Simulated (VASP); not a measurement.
Wanted: the native input for a VASP 6.6.1 run.

| Quantity | Value |
| --- | --- |
| Task | single point |
| Functional | PBE |
| Potentials or basis | VASP PAW PBE potentials, release 64 (Sc_sv, Ta_pv, F) |
| Cutoff | 600 eV |
| k mesh | 4 × 4 × 4 |
| Occupations | gaussian, width 0.1 eV |
| Spin | collinear spin |
| Starting moments | [0.0, 1.0, 1.0, 1.0, 0.0] μB |
| Dipole correction | no |
| Further INCAR settings | ALGO = Normal; EDIFF = 1e-06; NBANDS = 38 |

The structure of ScTa3F lies in POSCAR:

```
ScTa3F
1.0
    4.3703732100      0.0000000000      0.0000000000
    0.0000000000      4.3703732100      0.0000000000
    0.0000000000      0.0000000000      4.3703732100
Sc Ta F
1 3 1
Direct
    0.0000000000      0.0000000000      0.0000000000
    0.5000000000      0.5000000000      0.0000000000
    0.5000000000      0.0000000000      0.5000000000
    0.0000000000      0.5000000000      0.5000000000
    0.5000000000      0.5000000000      0.5000000000
```

The cell was generated, and may not be a known phase.

One way to write it, as run:

INCAR

```
PREC = Accurate ; ENCUT = 600
EDIFF = 1E-6 ; ISMEAR = 0
SIGMA = 0.1 ; LREAL = F
LASPH = T ; NELM = 200
ALGO = Normal ; ISIF = 2
LWAVE = F ; LCHARG = F
ISPIN = 2 ; MAGMOM = 0 1 1 1 0
LORBIT = 11 ; LMAXMIX = 4
GGA = PE ; NBANDS = 38
GGA_COMPAT = F
```

KPOINTS

```
regular mesh
0
Gamma
  4 4 4
```

Potentials or basis: VASP PAW PBE potentials, release 64 (Sc_sv, Ta_pv, F).

Command:

```sh
$ cat potpaw_PBE.64/Sc_sv/POTCAR potpaw_PBE.64/Ta_pv/POTCAR potpaw_PBE.64/F/POTCAR > POTCAR
$ mpirun -np 1 vasp_std > vasp.out
```

It gave:

```json
{
  "Pressure": "4.6 GPa",
  "Net moment": "0.00 μB per cell",
  "Valence electrons inside the program's atomic spheres": "Sc 9.49; Ta 8.81; F 6.16"
}
```

Caveat: the cell stands under pressure.

Wall time 70 s on 1 thread of Intel(R) Xeon(R) Processor (Emerald Rapids) (shared host), peak memory 0.27 GiB.
